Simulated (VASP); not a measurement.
Runs of VASP 6.6.1 on Ba. The structure is that of space group P6/mmm (No. 191), or close to it. The cells are those of the table. The cell was generated, and may not be a known phase.

```tsv
task	cell	k mesh	cutoff (eV)	gap on the mesh (eV)	pressure (GPa)	relaxed volume (Å³/atom)
relaxation of cell and atoms	relaxed from a = 4.300, b = 4.300, c = 3.900 Å, angles 90.0, 90.0, 120.0°, 1 atom	6 × 6 × 4	600	none	0.1	63.39
relaxation of cell and atoms	relaxed from a = 4.282, b = 4.282, c = 3.973 Å, angles 90.0, 90.0, 120.0°, 1 atom	18 × 18 × 14	600	none	0.0	(a)
single point	a = 4.270, b = 4.270, c = 3.946 Å, angles 90.0, 90.0, 120.0°, 1 atom	18 × 18 × 14	520	none	0.1	-
single point	a = 4.282, b = 4.282, c = 3.973 Å, angles 90.0, 90.0, 120.0°, 1 atom	6 × 6 × 4	520	none	0.1	-
```

Alike in all rows: level PBE; potentials or basis VASP PAW PBE potentials, release 64 (Ba_sv); no spin polarisation; smearing gaussian 0.1 eV.

Task: Fill in the values left out.

Result: (a) 63.01.

Caveats: some runs use coarse meshes; spin-orbit coupling is left out, which moves the levels of the heavy elements.

A k mesh can miss the band edges, and the runs leave out spin-orbit coupling on Ba.

A gap of «none» marks levels without a gap at the run's occupations.

Wall times: PBE single point (2 runs), 13 s to 3.5 min each; PBE cell relaxation (2 runs), 28 s to 3.5 min each. They ran on one MPI rank of virtual AMD Turin. Launch command: `mpirun -np 1 vasp_std > vasp.out`. Each time covers all that its run computed. The hosts were shared with other jobs.
